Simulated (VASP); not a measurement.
Write the native input for VASP 6.6.1 that does the following.

- Task: single point
- Functional: PBE
- Potentials or basis: VASP PAW PBE potentials, release 64 (Sr_sv, O)
- Cutoff: 520 eV
- k mesh: 4 × 4 × 4
- Occupations: gaussian, width 0.1 eV
- Spin: collinear spin, ferromagnetic start
- Starting moments: [0.0, 0.0, 0.0, 0.0, 1.0] μB
- Dipole correction: no
- Further INCAR settings: ALGO = Normal; EDIFF = 1e-07; NBANDS = 35

The structure of Sr4O lies in POSCAR:

```
Sr4O
1.0
    5.9363154700      0.0000000000      0.0000000000
    0.0000000000      5.9363154700      0.0000000000
    0.0000000000      0.0000000000      5.9363154700
Sr O
4 1
Direct
    0.2500000000      0.2500000000      0.2500000000
    0.7500000000      0.7500000000      0.2500000000
    0.7500000000      0.2500000000      0.7500000000
    0.2500000000      0.7500000000      0.7500000000
    0.0000000000      0.0000000000      0.0000000000
```

This cell differs from its parent crystal: atoms taken out.

The input as run:

INCAR

```
PREC = Accurate
ENCUT = 520
EDIFF = 1E-7
ISMEAR = 0
SIGMA = 0.1
LREAL = F
LASPH = T
NELM = 150
ALGO = Normal
ISIF = 2
LWAVE = F
LCHARG = F
ISPIN = 2
MAGMOM = 0 0 0 0 1
LORBIT = 11
GGA = PE
NBANDS = 35
```

KPOINTS

```
Automatic mesh
0
Gamma
  4 4 4
```

Potentials or basis: VASP PAW PBE potentials, release 64 (Sr_sv, O).

The run is started by

```sh
$ cat potpaw_PBE.64/Sr_sv/POTCAR potpaw_PBE.64/O/POTCAR > POTCAR
$ mpirun -np 1 vasp_std > vasp.out
```

Results of the run:

The pressure is -0.6 GPa, the band gap on the k mesh is zero (filled and empty bands overlap) and the net moment is 0.00 μB per cell. The valence electrons inside the program's atomic spheres are Sr 7.94; O 4.90.

Caveat: the cell differs from its parent crystal (atoms taken out).

Wall time 3 min on 1 thread of Intel(R) Xeon(R) Platinum 8559C (Emerald Rapids), on a shared host, peak memory 0.44 GiB.
